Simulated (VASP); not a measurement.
# ZnS in VASP: settings compared

Aim: see how the results for ZnS move with the level of theory and the settings. Levels: PBE, r2SCAN. Tasks: single point.

Everything below comes from runs of VASP 6.6.1. Logs are shortened: lines on timing, memory, paths and dates and some standing lists are left out, and cuts for length are marked.

### Step 1. The cell of the first run

The typed cell holds 4 atoms: a = 3.880 Å, b = 3.880 Å, c = 6.354 Å, α = 90.00°, β = 90.00°, γ = 120.00°.

### Step 2. Single point, PBE

File INCAR:

```
ALGO = Normal
EDIFF = 1E-6
ENCUT = 500
GGA = PE
GGA_COMPAT = F
ISIF = 2
ISMEAR = 1
LASPH = T
LCHARG = F
LREAL = F
LWAVE = F
NBANDS = 26
NELM = 120
PREC = Accurate
SIGMA = 0.022
```

File KPOINTS:

```
k-points
0
Gamma
  5 5 3
```

File POSCAR:

```
ZnS
1.0
    3.8797665800      0.0000000000      0.0000000000
   -1.9398832900      3.3599811800      0.0000000000
    0.0000000000      0.0000000000      6.3541618900
Zn S
2 2
Direct
    0.3333000000      0.6667000000      0.0000000000
    0.6666000000      0.3333000000      0.5000000000
    0.3333000000      0.6667000000      0.3748000000
    0.6666000000      0.3333000000      0.8748000000
```

Potentials or basis: VASP PAW PBE potentials, release 64 (Zn, S).

Run with:

```sh
$ cat potpaw_PBE.64/Zn/POTCAR potpaw_PBE.64/S/POTCAR > POTCAR
$ mpirun -np 1 vasp_std > vasp.out
```

OUTCAR:

```text
EDIFF = 1E-6
   ENCUT = 500
   GGA = PE
   ISIF = 2
   ISMEAR = 1
   LASPH = T
   LREAL = F
   NELM = 120
   PREC = Accurate

 ion  position               nearest neighbor table
   1  0.333  0.667  0.000-   4 2.38   4 2.38   4 2.38   3 2.38
   2  0.667  0.333  0.500-   3 2.38   3 2.38   3 2.38   4 2.38
   3  0.333  0.667  0.375-   2 2.38   2 2.38   2 2.38   1 2.38
   4  0.667  0.333  0.875-   1 2.38   1 2.38   1 2.38   2 2.38

  LATTYP: Found a hexagonal cell.
 ALAT       =     3.8797665800
 C/A-ratio  =     1.6377691181

  Lattice vectors:

 A1 = (   3.8797665800,   0.0000000000,   0.0000000000)
 A2 = (  -1.9398832900,   3.3599811800,   0.0000000000)
 A3 = (   0.0000000000,   0.0000000000,   6.3541618900)

Analysis of symmetry for initial positions (statically):
=====================================================================
 Subroutine PRICEL returns:
 Original cell was already a primitive cell.

 Routine SETGRP: Setting up the symmetry group for a
 hexagonal supercell.

 Subroutine GETGRP returns: Found  4 space group operations
 (whereof  1 operations were pure point group operations)
 out of a pool of 24 trial point group operations.

The static configuration has the point symmetry C_1 .
 The point group associated with its full space group is C_2v.

Analysis of symmetry for dynamics (positions and initial velocities):
=====================================================================
 Subroutine PRICEL returns:
 Original cell was already a primitive cell.

 Routine SETGRP: Setting up the symmetry group for a
 hexagonal supercell.

 Subroutine GETGRP returns: Found  4 space group operations
 (whereof  1 operations were pure point group operations)
 out of a pool of 24 trial point group operations.

The dynamic configuration has the point symmetry C_1 .
 The point group associated with its full space group is C_2v.

 Subroutine INISYM returns: Found  4 space group operations
 (whereof  1 operations are pure point group operations),
 and found     1 'primitive' translations

----------------------------------------------------------------------------------------

                                     Primitive cell

  volume of cell :      82.8325

  direct lattice vectors                    reciprocal lattice vectors
     3.879766580  0.000000000  0.000000000     0.257747465  0.148810357  0.000000000
    -1.939883290  3.359981180  0.000000000     0.000000000  0.297620715  0.000000000
     0.000000000  0.000000000  6.354161890     0.000000000  0.000000000  0.157377167

  length of vectors
     3.879766580  3.879770703  6.354161890     0.297621031  0.297620715  0.157377167

  position of ions in fractional coordinates (direct lattice)
     0.333300000  0.666700000  0.000000000
     0.666600000  0.333300000  0.500000000
     0.333300000  0.666700000  0.374800000
     0.666600000  0.333300000  0.874800000

  ion indices of the primitive-cell ions
   primitive index   ion index
                 1           1
                 2           2
                 3           3
                 4           4

----------------------------------------------------------------------------------------

 KPOINTS: k-points

Automatic generation of k-mesh.
 Grid dimensions read from file:
 generate k-points for:    5    5    3

 Generating k-lattice:

  Cartesian coordinates                     Fractional coordinates (reciprocal lattice)
     0.051549493  0.029762071  0.000000000     0.200000000  0.000000000  0.000000000
     0.000000000  0.059524143  0.000000000     0.000000000  0.200000000  0.000000000
     0.000000000  0.000000000  0.052459056     0.000000000  0.000000000  0.333333333

  Length of vectors
     0.059524206  0.059524143  0.052459056

  Shift w.r.t. Gamma in fractional coordinates (k-lattice)
     0.000000000  0.000000000  0.000000000

 Subroutine IBZKPT returns following result:
 ===========================================

 Found     18 irreducible k-points:

 Following reciprocal coordinates:
            Coordinates               Weight
  0.000000  0.000000  0.000000      1.000000
  0.200000 -0.000000  0.000000      4.000000
  0.000000  0.200000  0.000000      2.000000
  0.400000  0.000000  0.000000      4.000000
  0.000000  0.400000  0.000000      2.000000
  0.200000  0.200000  0.000000      4.000000
[... 10 lines left out ...]
  0.400000  0.200000  0.333333      8.000000
 -0.200000 -0.400000  0.333333      4.000000
   k-points           NKPTS =     18   k-points in BZ     NKDIM =     18   number of bands    NBANDS=     26
   number of dos      NEDOS =    301   number of ions     NIONS =      4
   total plane-waves  NPLWV =  37632
   dimension x,y,z NGX =    28 NGY =   28 NGZ =   48
   dimension x,y,z NGXF=    56 NGYF=   56 NGZF=   96
   ions per type =               2   2
   NGX,Y,Z   is equivalent  to a cutoff of  12.00, 12.00, 12.56 a.u.
   NGXF,Y,Z  is equivalent  to a cutoff of  24.00, 24.00, 25.12 a.u.
 SYSTEM =  unknown system
   PREC   = accura    normal or accurate (medium, high low for compatibility)
   ISTART =      0    job   : 0-new  1-cont  2-samecut
   ICHARG =      2    charge: 1-file 2-atom 10-const
   ISPIN  =      1    spin polarized calculation?
   LNONCOLLINEAR =      F non collinear calculations
   LSORBIT =      F    spin-orbit coupling
   LASPH  =      T    aspherical Exc in radial PAW
   ENCUT  =  500.0 eV  36.75 Ry    6.06 a.u.   7.07  7.07 11.59*2*pi/ulx,y,z
   NELM   =    120;   NELMIN=  2; NELMDL= -5     # of ELM steps
   EDIFF  = 0.1E-05   stopping-criterion for ELM
   LREAL  =      F    real-space projection
   EDIFFG = 0.1E-04   stopping-criterion for IOM
   NSW    =      0    number of steps for IOM
   IBRION =     -1    ionic relax: 0-MD 1-quasi-New 2-CG
   NFREE  =      0    steps in history (QN), initial steepest desc. (CG)
   ISIF   =      2    stress and relaxation
   ISYM   =      2    0-nonsym 1-usesym 2-fastsym
   POTIM  = 0.5000    time-step for ionic-motion
   TEBEG  =    0.0;   TEEND  =   0.0 temperature during run
   PSTRESS=    0.0 pullay stress
   NELECT =      36.0000    total number of electrons
   NUPDOWN=      -1.0000    fix difference up-down
   EMIN   =  10.00;   EMAX   =-10.00  energy-range for DOS
   EFERMI =   0.00;   METHOD = LEGACY
   ISMEAR =     1;   SIGMA  =   0.02  broadening in eV -4-tet -1-fermi 0-gaus
   EFERMI_NEDOS =   21; number of points for ismear=-14 and -15
   IALGO  =     38    algorithm
   IMIX   =      4    mixing-type and parameters
     AMIX     =   0.40;   BMIX     =  1.00
     AMIX_MAG =   1.60;   BMIX_MAG =  1.00
  volume/ion in A,a.u.               =      20.71       139.75
  Fermi-wavevector in a.u.,A,eV,Ry     =   1.240058  2.343370 20.922284  1.537745
  Thomas-Fermi vector in A             =   2.374515
   LORBIT       =      0    0 simple, 1 ext, 2 COOP (PROOUT), +10 PAW based schemes
   GGA     = PE    functional components
   LHFCALC =     F    Hartree Fock is set to
   AEXX    =    0.0000 exact exchange contribution
   IVDW    =     0    specifies the selected vdW correction
   LEPSILON=     F    determine dielectric tensor
   LRPA    =     F    only Hartree local field effects (RPA)
 non-spin polarized calculation
 Methfessel and Paxton  Order N= 1 SIGMA  =   0.02
  energy-cutoff  :      500.00
  volume of cell :       82.83
 maximum number of plane-waves:      2117
   NGX = 15   NGY = 15   NGZ = 23

 number of electron      36.0000028 magnetization

 Free energy of the ion-electron system (eV)
  ---------------------------------------------------
  ext. energy  EPLUGINS =         0.00000000
  ---------------------------------------------------
  free energy    TOTEN  =       -13.67194605 eV

  energy without entropy =      -13.67198007  energy(sigma->0) =      -13.67195739

 E-fermi :   1.7064     XC(G=0):  -9.3953

 val. band max:        1.6880417110   @ k =   0.0000   0.0000   0.0000
 cond. band min:       3.6572986289   @ k =   0.0000   0.0000   0.0000
 fundamental gap:      1.9692569179
 Fermi energy:         1.7064470595

 k-point     1 :       0.0000    0.0000    0.0000
  band No.  band energies     occupation
      1     -11.1482      2.00000
      2     -10.3017      2.00000
      3      -4.4782      2.00000
      4      -4.4680      2.00000
      5      -4.4678      2.00000
      6      -4.3939      2.00000
[... 18 lines left out ...]
     25       9.3453      0.00000
     26      10.6967      0.00000

 k-point     2 :       0.2000   -0.0000    0.0000
  band No.  band energies     occupation
      1     -10.9138      2.00000
      2     -10.1797      2.00000
      3      -4.4724      2.00000
      4      -4.4343      2.00000
      5      -4.4264      2.00000
      6      -4.3552      2.00000
[... 18 lines left out ...]
     25       9.7866      0.00000
     26      10.4013      0.00000

 k-point     3 :       0.0000    0.2000    0.0000
  band No.  band energies     occupation
      1     -10.9137      2.00000
      2     -10.1797      2.00000
      3      -4.4725      2.00000
      4      -4.4343      2.00000
      5      -4.4262      2.00000
      6      -4.3553      2.00000
[... 18 lines left out ...]
     25       9.7868      0.00000
     26      10.4007      0.00000

 k-point     4 :       0.4000    0.0000    0.0000
  band No.  band energies     occupation
      1     -10.4301      2.00000
      2     -10.0252      2.00000
      3      -4.4461      2.00000
      4      -4.3790      2.00000
      5      -4.3306      2.00000
      6      -4.2208      2.00000
[... 18 lines left out ...]
     25      10.4926      0.00000
     26      12.1139      0.00000
[... 322 lines left out ...]
      1     -10.4216      2.00000
      2     -10.1704      2.00000
      3      -4.4182      2.00000
      4      -4.4034      2.00000
      5      -4.3361      2.00000
      6      -4.3077      2.00000
[... 18 lines left out ...]
     25       9.7404      0.00000
     26      10.7516      0.00000

 k-point    17 :       0.4000    0.2000    0.3333
  band No.  band energies     occupation
      1     -10.1627      2.00000
      2     -10.0693      2.00000
      3      -4.4039      2.00000
      4      -4.3426      2.00000
      5      -4.3307      2.00000
      6      -4.2414      2.00000
[... 18 lines left out ...]
     25      10.9081      0.00000
     26      11.3921      0.00000

 k-point    18 :      -0.2000   -0.4000    0.3333
  band No.  band energies     occupation
      1     -10.1626      2.00000
      2     -10.0693      2.00000
      3      -4.4039      2.00000
      4      -4.3424      2.00000
      5      -4.3307      2.00000
      6      -4.2413      2.00000
[... 18 lines left out ...]
     25      10.9085      0.00000
     26      11.3920      0.00000

------------------------ aborting loop because EDIFF is reached ----------------------------------------

  FORCE on cell =-STRESS in cart. coord.  units (eV):
  Direction    XX          YY          ZZ          XY          YZ          ZX
  --------------------------------------------------------------------------------------
  -------------------------------------------------------------------------------------
  Total       -0.7794685     -0.7756965     -0.7841081      0.0000000      0.0000000      0.0000000
  in kB      -15.0767745    -15.0038144    -15.1665146      0.0000000      0.0000000      0.0000000
  external PRESSURE =     -15.0823678 kB  Pullay stress =       0.0000000 kB

 VOLUME and BASIS-vectors are now :
 -----------------------------------------------------------------------------
  energy-cutoff  :      500.00
  volume of cell :       82.83
      direct lattice vectors                 reciprocal lattice vectors
     3.879766580  0.000000000  0.000000000     0.257747465  0.148810357  0.000000000
    -1.939883290  3.359981180  0.000000000     0.000000000  0.297620715  0.000000000
     0.000000000  0.000000000  6.354161890     0.000000000  0.000000000  0.157377167

 POSITION                                       TOTAL-FORCE (eV/Angst)
 -----------------------------------------------------------------------------------
     -0.00019      2.24010      0.00000         0.000000     -0.000978      0.001545
      1.93969      1.11988      3.17708        -0.000000      0.000978      0.001545
     -0.00019      2.24010      2.38154         0.000000     -0.001145     -0.001545
      1.93969      1.11988      5.55862         0.000000      0.001145     -0.001545
 -----------------------------------------------------------------------------------
    total drift:                                0.000001     -0.000001     -0.000505

  FREE ENERGIE OF THE ION-ELECTRON SYSTEM (eV)
  ---------------------------------------------------
  free  energy   TOTEN  =       -13.6719460507 eV

  energy  without entropy=      -13.6719800697  energy(sigma->0) =      -13.67195739
```

It took 25 s on 1 thread of Intel Xeon 8481C, shared host; peak memory 0.19 GiB.

Results:

```yaml
Free_energy: -13.6719 eV
Pressure: -1.5 GPa
Band_gap_on_the_k_mesh: 1.97 eV
```

Levels at points of the mesh, in eV from the valence-band top:
| k point | band 16 | band 17 | band 18 | band 19 | band 20 | band 21 |
| --- | --- | --- | --- | --- | --- | --- |
| (0.00, 0.00, 0.00) | -0.07 | 0.00 | 0.00 | 1.97 | 2.99 | 6.33 |

(Continued in part 2 of 2.)
